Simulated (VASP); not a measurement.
Set up this calculation in VASP 6.6.1, as the native input.

- Task: single point
- Functional: PBE
- Potentials or basis: VASP PAW PBE potentials, release 64 (Mg, C)
- Cutoff: 600 eV
- k mesh: 6 × 6 × 6
- Occupations: gaussian, width 0.1 eV
- Spin: no spin polarisation
- Dipole correction: no
- Further INCAR settings: ALGO = Normal; EDIFF = 1e-06; NBANDS = 12

The structure of MgC2 lies in POSCAR:

```
MgC2
1.0
    4.1399883800      0.0000000000      0.0000000000
   -2.0699941900      3.5853351100      0.0000000000
    0.0000000000      0.0000000000      2.8869137300
Mg C
1 2
Direct
    0.0000000000      0.0000000000      0.0000000000
    0.6666666700      0.3333333300      0.5182460000
    0.3333333300      0.6666666700      0.4817540000
```

The cell was generated, and may not be a known phase.

These files were run (other wordings do the same):

INCAR

```
SYSTEM = MgC2
ALGO = Normal
EDIFF = 1E-6
ENCUT = 600
GGA = PE
GGA_COMPAT = .FALSE.
ISIF = 2
ISMEAR = 0
LASPH = .TRUE.
LCHARG = .FALSE.
LREAL = .FALSE.
LWAVE = .FALSE.
NBANDS = 12
NELM = 120
PREC = Accurate
SIGMA = 0.1
```

KPOINTS

```
k-points
0
G
  6 6 6
  0 0 0
```

Potentials or basis: VASP PAW PBE potentials, release 64 (Mg, C).

Launch:

```bash
$ cat potpaw_PBE.64/Mg/POTCAR potpaw_PBE.64/C/POTCAR > POTCAR
$ mpirun -np 1 vasp_std > vasp.out
```

Results of the run:

```json
{
  "Pressure": "-22.5 GPa",
  "Largest force": "0.228 eV/Å",
  "Band gap on the k mesh": "zero (bands 5 and 6 overlap by 3.15 eV)"
}
```

Caveat: the k points lie up to 0.36 Å⁻¹ apart, too coarse for converged energies and pressures of a metal.

Run time: 15 s on 1 thread of Intel Xeon 8481C, with other jobs on the host, peak memory 0.19 GiB.
